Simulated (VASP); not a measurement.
Here is a VASP 6.6.1 calculation.

File POSCAR:

```
SrO
1.0
    4.4408321918      0.0000000000      0.0000000000
   -2.2204160959      3.8458734921      0.0000000000
    0.0000000000      0.0000000000      5.0482075186
Sr O
2 2
Direct
    0.3333333333      0.6666666667     -0.0625000000
    0.6666666667      0.3333333333      0.4375000000
    0.3333333333      0.6666666667      0.4375000000
    0.6666666667      0.3333333333      0.9375000000
```

Contents of INCAR.step1:

```
PREC = Accurate ; ENCUT = 520
ISMEAR = 0 ; SIGMA = 0.01
LREAL = F ; LASPH = T
NELM = 60 ; NBANDS = 24
GGA = PE ; ALGO = Normal
EDIFF = 1E-4 ; LWAVE = T
LCHARG = F
```

The input INCAR.step2:

```
PREC = Accurate ; ENCUT = 520
EDIFF = 1E-6 ; ISMEAR = 0
SIGMA = 0.01 ; LREAL = F
LASPH = T ; NELM = 60
ALGO = Normal ; ISIF = 2
LWAVE = F ; LCHARG = F
METAGGA = R2SCAN ; LMIXTAU = T
NBANDS = 24 ; ISTART = 1
```

KPOINTS

```
regular mesh
0
Gamma
  12 12 6
```

Potentials or basis: VASP PAW PBE potentials, release 64 (Sr_sv, O).

Command:

```console
$ cat potpaw_PBE.64/Sr_sv/POTCAR potpaw_PBE.64/O/POTCAR > POTCAR
$ cp INCAR.step1 INCAR
$ mpirun -np 1 vasp_std > vasp.out
$ cp INCAR.step2 INCAR
$ mpirun -np 1 vasp_std > vasp.out
```

**Question.** Predict the band gap on the k mesh.

**Answer.** 2.64 eV.

**Question.** Predict the pressure.

**Answer.** -2.8 GPa.

Stress tensor (GPa, compression positive):
```
-4.54  0.00  0.00
 0.00 -4.54  0.00
 0.00  0.00  0.61
```

Caveat: the cell differs from its parent crystal (epitaxial xy strain +4.0%); the stress differs along the axes, from -5 to 1 GPa; the structure was generated, so it needn't be the stable form of SrO; the PAW data sets were made with another functional, which shifts forces and pressure a little. A k mesh can miss the band edges.

Cost: the r2SCAN single point behind this (4 atoms in its input) took 3.8 min on one MPI rank of Intel Xeon 6975P-C (Granite Rapids). The host was shared with other jobs.
